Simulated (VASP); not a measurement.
# InP: single point with PBE+D3(BJ)

System: InP, a slab with vacuum.

```xyz
32
Lattice="8.3348 0.0000 0.0000 0.0000 11.7872 0.0000 0.0000 0.0000 22.2511" Properties=species:S:1:pos:R:3 pbc="T T T"
In    2.0837    8.8404    8.0000
In    2.0837    2.9468    8.0000
In    6.2511    8.8404    8.0000
In    6.2511    2.9468    8.0000
In    4.1674    5.8936   10.0837
In    4.1674    0.0000   10.0837
In    0.0000    5.8936   10.0837
In    0.0000    0.0000   10.0837
In    6.2511    2.9677   12.2721
In    6.2511    8.8613   12.2721
In    2.0837    2.9677   12.2721
In    2.0837    8.8613   12.2721
In    0.0000   -0.3605   13.8716
In    0.0000    5.5331   13.8716
In    4.1674   -0.3605   13.8716
In    4.1674    5.5331   13.8716
P     4.1674    1.4734    8.0000
P     4.1674    7.3670    8.0000
P     0.0000    1.4734    8.0000
P     0.0000    7.3670    8.0000
P     6.2511   10.3138   10.0837
P     6.2511    4.4202   10.0837
P     2.0837   10.3138   10.0837
P     2.0837    4.4202   10.0837
P     0.0000    7.3966   12.1823
P     0.0000    1.5030   12.1823
P     4.1674    7.3966   12.1823
P     4.1674    1.5030   12.1823
P     2.0837    4.2564   14.4988
P     2.0837   10.1500   14.4988
P     6.2511    4.2564   14.4988
P     6.2511   10.1500   14.4988
```

```yaml
Program: VASP 6.6.1
Task: single point
Functional: PBE
Dispersion: D3(BJ)
Potentials_or_basis: VASP PAW PBE potentials, release 64 (In_d, P)
Cutoff: 520 eV
k_mesh: 2 × 2 × 1
Occupations: gaussian, width 0.05 eV
Spin: no spin polarisation
Dipole_correction: yes
Further_INCAR_settings: LREAL = Auto; ALGO = Normal; EDIFF = 1e-06; NBANDS = 166
```

The largest force is 1.476 eV/Å and the band gap on the k mesh is 0.73 eV. The dispersion energy per atom is -0.220 eV.

Forces in eV/Å, atoms in the order of the input:
```
In   0.000 -0.982  1.103
In   0.000 -0.982  1.103
In   0.000 -0.982  1.103
In   0.000 -0.982  1.103
In   0.000  0.369  0.080
In   0.000  0.369  0.080
In   0.000  0.369  0.080
In   0.000  0.369  0.080
In   0.000 -0.005 -0.008
In   0.000 -0.005 -0.008
In   0.000 -0.005 -0.008
In   0.000 -0.005 -0.008
In   0.000 -0.002 -0.011
In   0.000 -0.002 -0.011
In   0.000 -0.002 -0.011
In   0.000 -0.002 -0.011
P    0.000  0.254 -1.136
P    0.000  0.254 -1.136
P    0.000  0.254 -1.136
P    0.000  0.254 -1.136
P    0.000  0.354 -0.030
P    0.000  0.354 -0.030
P    0.000  0.354 -0.030
P    0.000  0.354 -0.030
P    0.000  0.001  0.004
P    0.000  0.001  0.004
P    0.000  0.001  0.004
P    0.000  0.001  0.004
P    0.000  0.009 -0.002
P    0.000  0.009 -0.002
P    0.000  0.009 -0.002
P    0.000  0.009 -0.002
```

Levels at points of the mesh, in eV from the valence-band top:
| k point | band 142 | band 143 | band 144 | band 145 | band 146 | band 147 |
| --- | --- | --- | --- | --- | --- | --- |
| (0.00, 0.00, 0.00) | -0.18 | -0.17 | 0.00 | 0.73 | 0.84 | 0.90 |
| (0.50, 0.00, 0.00) | -0.17 | -0.05 | -0.05 | 1.09 | 1.09 | 1.10 |
| (0.00, 0.50, 0.00) | -0.16 | -0.08 | -0.08 | 0.95 | 0.95 | 1.02 |
| (0.50, 0.50, 0.00) | -0.11 | -0.11 | -0.11 | 1.01 | 1.01 | 1.01 |

It took 11 min on 8 MPI ranks on Intel(R) Xeon(R) Platinum 8488C (Sapphire Rapids), on a shared host, peak memory 0.5 GiB a rank.

Caveat: semilocal functionals underestimate gaps, and a narrow one can read as zero; spin-orbit coupling is left out, which moves the levels of the heavy elements.
